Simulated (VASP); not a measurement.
## SrB6: single point with LDA

SrB6:

```xyz
7
Lattice="4.1900 0.0000 0.0000 0.0000 4.1900 0.0000 0.0000 0.0000 4.1900" Properties=species:S:1:pos:R:3 pbc="T T T"
Sr    0.0000    0.0000    0.0000
B     2.0950    2.0950    0.8673
B     2.0950    2.0950    3.3227
B     0.8673    2.0950    2.0950
B     3.3227    2.0950    2.0950
B     2.0950    0.8673    2.0950
B     2.0950    3.3227    2.0950
```

```json
{
 "Program": "VASP 6.6.1",
 "Task": "single point",
 "Functional": "LDA",
 "Potentials or basis": "VASP PAW LDA potentials, release 64 (Sr_sv, B)",
 "Cutoff": "500 eV",
 "k mesh": "6 × 6 × 6",
 "Occupations": "fermi-dirac, width 0.1 eV",
 "Spin": "no spin polarisation"
}
```

```
Pressure               : -4.4 GPa
Largest force          : 0.790 eV/Å
Band gap on the k mesh : 0.06 eV
```

Forces on the atoms (eV/Å):
```
Sr   0.000  0.000  0.000
B    0.000  0.000 -0.790
B    0.000  0.000  0.790
B   -0.790  0.000  0.000
B    0.790  0.000  0.000
B    0.000 -0.790  0.000
B    0.000  0.790  0.000
```

Levels at points of the mesh, in eV from the valence-band top:
| k point | band 12 | band 13 | band 14 | band 15 | band 16 | band 17 |
| --- | --- | --- | --- | --- | --- | --- |
| (0.00, 0.00, 0.00) | -0.35 | -0.35 | -0.35 | 3.08 | 3.08 | 3.08 |
| (0.50, 0.00, 0.00) | -2.02 | -1.45 | 0.00 | 0.06 | 3.73 | 3.73 |
| (0.50, 0.50, 0.00) | -2.57 | -1.17 | -1.17 | 3.56 | 3.56 | 5.26 |
| (0.50, 0.50, 0.50) | -0.87 | -0.87 | -0.87 | 5.15 | 5.47 | 6.82 |

It took 23 s on 1 thread of Intel Xeon 8481C (shared host), peak memory 0.16 GiB.

Caveat: the cell stands under tension; the smearing spreads over this small gap. A k mesh can miss the band edges.
